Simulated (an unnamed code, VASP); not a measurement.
One calculation of BeH2, two programs

Contents of INCAR:

```
SYSTEM = BeH2
  PREC = Accurate
  ENCUT = 1230
  EDIFF = 1E-7
  ISMEAR = 0
  SIGMA = 0.15
  LREAL = .False.
  LASPH = .True.
  NELM = 120
  ALGO = Normal
  ISIF = 3
  LWAVE = .False.
  LCHARG = .False.
  GGA = PE
  IBRION = 2
  NSW = 36
  EDIFFG = -0.08
  GGA_COMPAT = .False.
  NELMIN = 4
```

The input KPOINTS:

```
regular mesh
0
Gamma
  6 6 6
  0 0 0
```

Contents of POSCAR:

```
BeH2
1.0
   -1.3467436000      2.0178290800      2.1693822000
    1.3467436000     -2.0178290800      2.1693822000
    1.3467436000      2.0178290800     -2.1693822000
Be H
1 2
Direct
    0.5000000000      0.5000000000      0.0000000000
    0.1666328800      0.5000000000      0.6666328800
    0.8333671200      0.5000000000      0.3333671200
```

Input for the unnamed code:

```yaml
crystal:
  lattice:
    - [-1.3467436, 2.01782908, 2.1693822]
    - [1.3467436, -2.01782908, 2.1693822]
    - [1.3467436, 2.01782908, -2.1693822]
  atoms:
    - { symbol: Be, position: [0.5, 0.5, 0.0] }
    - { symbol: H, position: [0.16663288, 0.5, 0.66663288] }
    - { symbol: H, position: [0.83336712, 0.5, 0.33336712] }
basis:
  ecutwfc: 420
kpoints:
  mp_grid: { grid: [6, 6, 6] }
hamiltonian:
  xc: pbe
scf:
  occupations: { method: gaussian, width: 0.15 }
  lower_state_search: "off"
output:
  forces: true
  stress: true
  eigenvalues: true
relax:
  adjacent_minimum: "off"
  f_tol: 0.08
  max_steps: 16
  cell: { stress_tol: 0.8 }
```

Alike in both runs: task relaxation of cell and atoms; functional PBE; k mesh 6 × 6 × 6; occupations gaussian, width 0.15 eV; no spin polarisation.

```csv
,VASP,unnamed code
version,VASP 6.6.1,unnamed code
potentials or method,"VASP PAW PBE potentials, release 64 (Be, H_h)","scalar-relativistic, plane waves, PAW"
plane-wave cutoff (eV),1230,420
valence electrons in the cell,4,4
```

The unnamed code gave:

* gap on the k mesh at the Fermi level, each at its own relaxed structure (eV): 2.55
* relaxed volume (Å³/atom): 14.45
* relaxed length of the cell vector where the two differ most in proportion (Å): 3.888

**Question.** What did VASP give for the same quantities?

**Answer.** gap on the k mesh at the Fermi level, each at its own relaxed structure (eV): 2.68; relaxed volume (Å³/atom): 13.88; relaxed length of the cell vector where the two differ most in proportion (Å): 3.905.

The k mesh is coarse, so the values compare programs but aren't converged. Noted on VASP's run: the volume moved by over 15 %.

Run times:

|  | unnamed code | VASP |
| --- | --- | --- |
| wall time | 7.2 s | not given |
| run on | 1 thread | 1 core |
| processor | Intel Xeon 6975P-C (Granite Rapids) | Intel Xeon Platinum 8375C (Ice Lake) |
| launch command | `dft run input.yaml --threads 1 --pin off --max-ram 2560MiB --backend cpu --events-out ev --progress --plain --runs-dir out` | `mpirun -np 1 vasp_std > vasp.out` |

Each time is that of a single run on a host shared with other jobs, which can slow it. The unnamed code's time covers its whole relaxation, of 13 steps. The unnamed code was a development build. These times show the scale of the cost.
